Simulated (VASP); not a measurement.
Runs of VASP 6.6.1 on CuI. It takes space group F-43m (No. 216, cubic). The conventional cell has a = 6.024 Å, b = 6.024 Å, c = 6.024 Å, α = 90.00°, β = 90.00°, γ = 90.00°. Within 3.4 Å of Cu (site symmetry -43m) lie 4 I at 2.61 Å. Within 3.4 Å of I (site symmetry -43m) lie 4 Cu at 2.61 Å. 

| level | potentials or basis | k mesh | cutoff (eV) | gap on the mesh (eV) | pressure (GPa) |
| --- | --- | --- | --- | --- | --- |
| r2SCAN | VASP PAW PBE potentials, release 64 (Cu, I) | 4 × 4 × 4 | 660 | 1.67 | 0.2 |
| LDA | VASP PAW LDA potentials, release 64 (Cu, I) | 4 × 4 × 4 | 600 | (a) | (b) |
| PBEsol | VASP PAW PBE potentials, release 64 (Cu, I) | 4 × 4 × 4 | 600 | 1.07 | -1.2 |
| PBE | VASP PAW PBE potentials, release 64 (Cu, I) | 2 × 2 × 2 | 600 | 1.25 | 6.0 |
| PBE | VASP PAW PBE potentials, release 64 (Cu, I) | 4 × 4 × 4 | 600 | 1.19 | (c) |

Alike in all rows: task single point; no spin polarisation; cell as given; smearing gaussian 0.01 eV.

Problem. Estimate the missing entries.

Solution. (a) 1.04; (b) -3.2; (c) 1.4.

Caveats: all runs use coarse meshes; spin-orbit coupling is left out, which moves the levels of the heavy elements; the PAW data sets were made with another functional, which shifts forces and pressure a little (at least some runs).

A k mesh can miss the band edges, and the runs leave out spin-orbit coupling on I.

Wall time of the runs with 2 atoms in the input: LDA single point, 9.8 s; PBE single point (2 runs), 7.9 to 13 s each; PBEsol single point, 12 s; r2SCAN single point, 60 s. They ran on one MPI rank of Intel Xeon 8259CL. Launch command: `mpirun -np 1 vasp_std > vasp.out`. The times give a sense of scale, and aren't a controlled comparison. The hosts were shared with other jobs, which can slow a run.
